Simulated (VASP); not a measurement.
# Al (P6_3/mmc) in VASP: single point with PBEsol+D3(BJ)

Aim: the single point of Al with PBEsol+D3(BJ).

All numbers are computed with VASP 6.6.1; they aren't measurements. Logs are shortened: lines on timing, memory, paths and dates and some standing lists are left out, and cuts for length are marked.

**1. The cell of the first run**

It takes space group P6_3/mmc (No. 194, hexagonal). The conventional cell has a = 2.804 Å, b = 2.804 Å, c = 4.791 Å, α = 90.00°, β = 90.00°, γ = 120.00°. Within 3.7 Å of Al (site symmetry -6m2) lie 12 Al at 2.80 to 2.89 Å.

This isn't the form of Al at room conditions, which is fcc.

**2. Single point, PBEsol+D3(BJ)**

Contents of INCAR:

```
SYSTEM = Al
  PREC = Accurate
  ENCUT = 500
  EDIFF = 1E-6
  ISMEAR = 0
  SIGMA = 0.15
  LREAL = .FALSE.
  LASPH = .TRUE.
  NELM = 120
  ALGO = Normal
  ISIF = 2
  LWAVE = .FALSE.
  LCHARG = .FALSE.
  GGA = PS
  IVDW = 12
  NBANDS = 10
  GGA_COMPAT = .FALSE.
```

Contents of KPOINTS:

```
regular mesh
0
G
  24 24 14
  0 0 0
```

Contents of POSCAR:

```
Al
1.0
    2.8040925965      0.0000000000      0.0000000000
   -1.4020462982      2.4284154232      0.0000000000
    0.0000000000      0.0000000000      4.7906343677
Al
2
Direct
    0.6666666667      0.3333333333      0.7500000000
    0.3333333333      0.6666666667      0.2500000000
```

Potentials or basis: VASP PAW PBE potentials, release 64 (Al).

Launch:

```console
> cat potpaw_PBE.64/Al/POTCAR > POTCAR
> mpirun -np 1 vasp_std > vasp.out
```

OUTCAR:

```text
SYSTEM = Al
   PREC = Accurate
   ENCUT = 500
   EDIFF = 1E-6
   ISMEAR = 0
   LREAL = .FALSE.
   LASPH = .TRUE.
   NELM = 120
   ISIF = 2
   GGA = PS
   IVDW = 12
 IVDW          = 12

 ion  position               nearest neighbor table
   1  0.667  0.333  0.750-   2 2.89   2 2.89   2 2.89   2 2.89   2 2.89   2 2.89
   2  0.333  0.667  0.250-   1 2.89   1 2.89   1 2.89   1 2.89   1 2.89   1 2.89

  LATTYP: Found a hexagonal cell.
 ALAT       =     2.8040925965
 C/A-ratio  =     1.7084437132

  Lattice vectors:

 A1 = (   2.8040925965,   0.0000000000,   0.0000000000)
 A2 = (  -1.4020462982,   2.4284154232,   0.0000000000)
 A3 = (   0.0000000000,   0.0000000000,   4.7906343677)

Analysis of symmetry for initial positions (statically):
=====================================================================
 Subroutine PRICEL returns:
 Original cell was already a primitive cell.

 Routine SETGRP: Setting up the symmetry group for a
 hexagonal supercell.

 Subroutine GETGRP returns: Found 24 space group operations
 (whereof 12 operations were pure point group operations)
 out of a pool of 24 trial point group operations.

The static configuration has the point symmetry D_3d.
 The point group associated with its full space group is D_6h.

Analysis of symmetry for dynamics (positions and initial velocities):
=====================================================================
 Subroutine PRICEL returns:
 Original cell was already a primitive cell.

 Routine SETGRP: Setting up the symmetry group for a
 hexagonal supercell.

 Subroutine GETGRP returns: Found 24 space group operations
 (whereof 12 operations were pure point group operations)
 out of a pool of 24 trial point group operations.

The dynamic configuration has the point symmetry D_3d.
 The point group associated with its full space group is D_6h.

 Subroutine INISYM returns: Found 24 space group operations
 (whereof 12 operations are pure point group operations),
 and found     1 'primitive' translations

----------------------------------------------------------------------------------------

                                     Primitive cell

  volume of cell :      32.6218

  direct lattice vectors                    reciprocal lattice vectors
     2.804092596  0.000000000  0.000000000     0.356621604  0.205895579  0.000000000
    -1.402046298  2.428415423  0.000000000     0.000000000  0.411791158  0.000000000
     0.000000000  0.000000000  4.790634368     0.000000000  0.000000000  0.208740622

  length of vectors
     2.804092596  2.804092597  4.790634368     0.411791158  0.411791158  0.208740622

  position of ions in fractional coordinates (direct lattice)
     0.666666667  0.333333333  0.750000000
     0.333333333  0.666666667  0.250000000

  ion indices of the primitive-cell ions
   primitive index   ion index
                 1           1
                 2           2

----------------------------------------------------------------------------------------

 KPOINTS: regular mesh

Automatic generation of k-mesh.
 Grid dimensions read from file:
 generate k-points for:   24   24   14

 Generating k-lattice:

  Cartesian coordinates                     Fractional coordinates (reciprocal lattice)
     0.014859234  0.008578982  0.000000000     0.041666667  0.000000000  0.000000000
     0.000000000  0.017157965  0.000000000     0.000000000  0.041666667  0.000000000
     0.000000000  0.000000000  0.014910044     0.000000000  0.000000000  0.071428571

  Length of vectors
     0.017157965  0.017157965  0.014910044

  Shift w.r.t. Gamma in fractional coordinates (k-lattice)
     0.000000000  0.000000000  0.000000000

 Subroutine IBZKPT returns following result:
 ===========================================

 Found    488 irreducible k-points:

 Following reciprocal coordinates:
            Coordinates               Weight
  0.000000  0.000000  0.000000      1.000000
  0.041667 -0.000000  0.000000      6.000000
  0.083333  0.000000  0.000000      6.000000
  0.125000 -0.000000  0.000000      6.000000
  0.166667 -0.000000  0.000000      6.000000
  0.208333 -0.000000  0.000000      6.000000
[... 16 lines left out ...]
  0.416667  0.041667  0.000000     12.000000
  0.458333  0.041667  0.000000     12.000000
 [... further k-points ...]
   k-points           NKPTS =    488   k-points in BZ     NKDIM =    488   number of bands    NBANDS=     10
   number of dos      NEDOS =    301   number of ions     NIONS =      2
   total plane-waves  NPLWV =  14400
   dimension x,y,z NGX =    20 NGY =   20 NGZ =   36
   dimension x,y,z NGXF=    40 NGYF=   40 NGZF=   72
   ions per type =               2
   NGX,Y,Z   is equivalent  to a cutoff of  11.86, 11.86, 12.49 a.u.
   NGXF,Y,Z  is equivalent  to a cutoff of  23.71, 23.71, 24.99 a.u.
 SYSTEM =  Al
   PREC   = accura    normal or accurate (medium, high low for compatibility)
   ISTART =      0    job   : 0-new  1-cont  2-samecut
   ICHARG =      2    charge: 1-file 2-atom 10-const
   ISPIN  =      1    spin polarized calculation?
   LNONCOLLINEAR =      F non collinear calculations
   LSORBIT =      F    spin-orbit coupling
   LASPH  =      T    aspherical Exc in radial PAW
   ENCUT  =  500.0 eV  36.75 Ry    6.06 a.u.   5.11  5.11  8.73*2*pi/ulx,y,z
   NELM   =    120;   NELMIN=  2; NELMDL= -5     # of ELM steps
   EDIFF  = 0.1E-05   stopping-criterion for ELM
   LREAL  =      F    real-space projection
   EDIFFG = 0.1E-04   stopping-criterion for IOM
   NSW    =      0    number of steps for IOM
   IBRION =     -1    ionic relax: 0-MD 1-quasi-New 2-CG
   NFREE  =      0    steps in history (QN), initial steepest desc. (CG)
   ISIF   =      2    stress and relaxation
   ISYM   =      2    0-nonsym 1-usesym 2-fastsym
   POTIM  = 0.5000    time-step for ionic-motion
   TEBEG  =    0.0;   TEEND  =   0.0 temperature during run
   PSTRESS=    0.0 pullay stress
   NELECT =       6.0000    total number of electrons
   NUPDOWN=      -1.0000    fix difference up-down
   EMIN   =  10.00;   EMAX   =-10.00  energy-range for DOS
   EFERMI =   0.00;   METHOD = LEGACY
   ISMEAR =     0;   SIGMA  =   0.15  broadening in eV -4-tet -1-fermi 0-gaus
   EFERMI_NEDOS =   21; number of points for ismear=-14 and -15
   IALGO  =     38    algorithm
   IMIX   =      4    mixing-type and parameters
     AMIX     =   0.40;   BMIX     =  1.00
     AMIX_MAG =   1.60;   BMIX_MAG =  1.00
  volume/ion in A,a.u.               =      16.31       110.07
  Fermi-wavevector in a.u.,A,eV,Ry     =   0.931013  1.759360 11.793331  0.866785
  Thomas-Fermi vector in A             =   2.057462
   LORBIT       =      0    0 simple, 1 ext, 2 COOP (PROOUT), +10 PAW based schemes
   GGA     = PS    functional components
   LHFCALC =     F    Hartree Fock is set to
   AEXX    =    0.0000 exact exchange contribution
   IVDW    =    12    specifies the selected vdW correction
   LEPSILON=     F    determine dielectric tensor
   LRPA    =     F    only Hartree local field effects (RPA)
 non-spin polarized calculation
 Gauss-broadening in eV      SIGMA  =   0.15
  energy-cutoff  :      500.00
  volume of cell :       32.62
 maximum number of plane-waves:       845
   NGX = 11   NGY = 11   NGZ = 17

 number of electron       6.0000000 magnetization

 Free energy of the ion-electron system (eV)
  ---------------------------------------------------
  ext. energy  EPLUGINS =         0.00000000
  ---------------------------------------------------
  free energy    TOTEN  =        -8.11870055 eV

  energy without entropy =       -8.10996319  energy(sigma->0) =       -8.11433187

 E-fermi :   8.0503     XC(G=0): -10.2991

 val. band max:        8.0427651542   @ k =   0.2917   0.0833   0.0714
 cond. band min:       8.0545734988   @ k =   0.3333   0.3333   0.2857
 fundamental gap:      0.0118083446
 Fermi energy:         8.0502719755

 k-point     1 :       0.0000    0.0000    0.0000
  band No.  band energies     occupation
      1      -3.1432      2.00000
      2       3.1260      2.00000
      3       3.2030      2.00000
      4      19.4656      0.00000
      5      19.4656      0.00000
      6      19.5336      0.00000
      7      19.6709      0.00000
      8      19.6709      0.00000
      9      21.0755      0.00000
     10      22.8202      0.00000

 k-point     2 :       0.0417   -0.0000    0.0000
  band No.  band energies     occupation
      1      -3.0997      2.00000
      2       3.1686      2.00000
      3       3.2435      2.00000
      4      18.2314      0.00000
      5      18.7130      0.00000
      6      19.3681      0.00000
      7      20.3324      0.00000
      8      20.4928      0.00000
      9      21.0962      0.00000
     10      23.1773      0.00000

 k-point     3 :       0.0833    0.0000    0.0000
  band No.  band energies     occupation
      1      -2.9691      2.00000
      2       3.2963      2.00000
      3       3.3651      2.00000
      4      16.6674      0.00000
      5      17.9399      0.00000
      6      18.9681      0.00000
      7      20.4460      0.00000
      8      21.1259      0.00000
      9      21.4565      0.00000
     10      22.3234      0.00000

 k-point     4 :       0.1250   -0.0000    0.0000
  band No.  band energies     occupation
      1      -2.7517      2.00000
      2       3.5082      2.00000
      3       3.5678      2.00000
      4      15.0640      0.00000
      5      17.2391      0.00000
      6      18.3849      0.00000
      7      20.0184      0.00000
      8      20.7010      0.00000
      9      21.6499      0.00000
     10      21.6944      0.00000
[... 222 lines left out ...]
 k-point    22 :       0.3750    0.0417    0.0000
  band No.  band energies     occupation
      1       0.7625      2.00000
      2       5.5693      2.00000
      3       6.8834      2.00000
      4       7.2205      2.00000
      5      11.7149      0.00000
      6      11.8376      0.00000
      7      13.8120      0.00000
      8      16.9368      0.00000
      9      19.1576      0.00000
     10      19.4941      0.00000

 k-point    23 :       0.4167    0.0417    0.0000
  band No.  band energies     occupation
      1       1.6044      2.00000
      2       4.5551      2.00000
      3       7.6767      1.99957
      4       7.8682      1.91396
      5      10.7026      0.00000
      6      10.7215      0.00000
      7      13.6199      0.00000
      8      16.7763      0.00000
      9      19.0289      0.00000
     10      19.3284      0.00000

 k-point    24 :       0.4583    0.0417    0.0000
  band No.  band energies     occupation
      1       2.5210      2.00000
      2       3.5136      2.00000
      3       8.4810      0.00005
      4       8.6306      0.00000
      5       9.7556      0.00000
      6       9.7914      0.00000
      7      13.5285      0.00000
      8      16.6958      0.00000
      9      18.9643      0.00000
     10      19.2455      0.00000

 [... further k-points ...]

------------------------ aborting loop because EDIFF is reached ----------------------------------------

 Edisp (eV)   -0.64240

 E8    (eV) :    -0.4326

  FORCE on cell =-STRESS in cart. coord.  units (eV):
  Direction    XX          YY          ZZ          XY          YZ          ZX
  --------------------------------------------------------------------------------------
  -------------------------------------------------------------------------------------
  Total      -0.43590    -0.43590    -0.94358    -0.00000     0.00000     0.00000
  in kB     -21.40886   -21.40886   -46.34255    -0.00000     0.00000     0.00000
  external pressure =      -29.72 kB  Pullay stress =        0.00 kB

 VOLUME and BASIS-vectors are now :
 -----------------------------------------------------------------------------
  energy-cutoff  :      500.00
  volume of cell :       32.62
      direct lattice vectors                 reciprocal lattice vectors
     2.804092596  0.000000000  0.000000000     0.356621604  0.205895579  0.000000000
    -1.402046298  2.428415423  0.000000000     0.000000000  0.411791158  0.000000000
     0.000000000  0.000000000  4.790634368     0.000000000  0.000000000  0.208740622

 POSITION                                       TOTAL-FORCE (eV/Angst)
 -----------------------------------------------------------------------------------
      1.40205      0.80947      3.59298         0.000000     -0.000000      0.000000
     -0.00000      1.61894      1.19766        -0.000000      0.000000      0.000000
 -----------------------------------------------------------------------------------
    total drift:                                0.000000     -0.000000      0.000000

  FREE ENERGIE OF THE ION-ELECTRON SYSTEM (eV)
  ---------------------------------------------------
  free  energy   TOTEN  =        -8.7610989773 eV

  energy  without entropy=       -8.7523616176  energy(sigma->0) =       -8.75673030
```

Run time: 71 s. Hardware: 1 thread of Intel Xeon 8481C, shared host; peak memory 0.24 GiB.

Results:

| Item | Value |
| --- | --- |
| Free energy | -8.7611 eV |
| Pressure | -3.0 GPa |
| Band gap on the k mesh | zero (bands 3 and 4 overlap by 6.93 eV) |
| Dispersion energy per atom | -0.321 eV |

Stress tensor (GPa, compression positive):
```
-2.14  0.00  0.00
 0.00 -2.14  0.00
 0.00  0.00 -4.63
```

Caveat: three body term missing; the PAW data sets were made with another functional, which shifts forces and pressure a little.
